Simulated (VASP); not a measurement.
## Ta3Ru: single point with LDA

The system is Ta3Ru.

```xyz
4
Lattice="0.0000 3.1520 3.1520 3.1520 0.0000 3.1520 3.1520 3.1520 0.0000" Properties=species:S:1:pos:R:3 pbc="T T T"
Ta    1.5760    1.5760    1.5760
Ta    4.7280    4.7280    4.7280
Ta    3.1520    3.1520    3.1520
Ru    0.0000    0.0000    0.0000
```

```json
{
  "Program": "VASP 6.6.1",
  "Task": "single point",
  "Functional": "LDA",
  "Potentials or basis": "VASP PAW LDA potentials, release 64 (Ta_pv, Ru_pv)",
  "Cutoff": "500 eV",
  "k mesh": "6 × 6 × 6",
  "Occupations": "fermi-dirac, width 0.1 eV",
  "Spin": "no spin polarisation"
}
```

```yaml
Pressure: 6.1 GPa
Band_gap_on_the_k_mesh: zero (an odd number of electrons rules out a gap without spin polarisation)
```

Levels at points of the mesh, in eV from the Fermi level:
| k point | band 22 | band 23 | band 24 | band 25 | band 26 | band 27 |
| --- | --- | --- | --- | --- | --- | --- |
| (0.00, 0.00, 0.00) | -0.25 | -0.25 | -0.25 | 1.02 | 1.02 | 4.74 |
| (0.50, 0.00, 0.00) | -2.08 | -1.67 | -1.67 | 1.77 | 1.77 | 2.81 |
| (0.50, 0.50, 0.00) | -0.29 | 0.39 | 0.77 | 0.77 | 0.97 | 1.88 |

It took 30 s on 1 thread of Intel Xeon 8481C, on a shared host, peak memory 0.18 GiB.

Caveat: the cell stands under pressure; spin-orbit coupling is left out, which moves the levels of the heavy elements.
